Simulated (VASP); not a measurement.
A run of VASP 6.6.1 is set up as follows.

INCAR

```
SYSTEM = TaSi2
PREC = Accurate ; ENCUT = 520
EDIFF = 1E-6 ; ISMEAR = -1
SIGMA = 0.05 ; LREAL = .False.
LASPH = .True. ; NELM = 100
ALGO = Normal ; ISIF = 2
LWAVE = .False. ; LCHARG = .False.
GGA = PE ; NBANDS = 38
```

KPOINTS

```
regular mesh
0
Gamma
  7 7 4
  0 0 0
```

POSCAR

```
TaSi2
1.0
    4.7800000000      0.0000000000      0.0000000000
   -2.3900000000      4.1396014301      0.0000000000
    0.0000000000      0.0000000000      6.5640000000
Ta Si
3 6
Direct
   -0.0005910000      0.4989600000      0.1658540000
    0.4904180000      0.5013370000      0.8301000000
    0.5090980000     -0.0047010000      0.5002570000
    0.3490050000      0.1761270000      0.1680730000
    0.1748700000      0.8373910000      0.8370380000
    0.8239580000      0.6549860000      0.4977260000
    0.6574160000      0.8280550000      0.1732030000
    0.8408000000      0.1612000000      0.8314000000
    0.1613240000      0.3286590000      0.4961040000
```

Potentials or basis: VASP PAW PBE potentials, release 64 (Ta_pv, Si).

The run is started by

```sh
$ cat potpaw_PBE.64/Ta_pv/POTCAR potpaw_PBE.64/Si/POTCAR > POTCAR
$ mpirun -np 1 vasp_std > vasp.out
```

Q: Predict the pressure.

A: 4.3 GPa.

Q: What does it give for the largest force?

A: 1.413 eV/Å.

Stress tensor (GPa, compression positive):
```
 3.66 -0.12 -0.26
-0.12  3.03  0.19
-0.26  0.19  6.32
```

Caveat: the cell differs from its parent crystal (atoms moved at random); the cell stands under pressure; an odd number of electrons without spin polarisation forces a metal; a magnetic or distorted state may lie lower.

Timing: the PBE single point behind this (9 atoms in its input) took 14 min of wall time on one MPI rank of AMD EPYC 7R43 (Zen 3). The host was shared, so the time is rough.
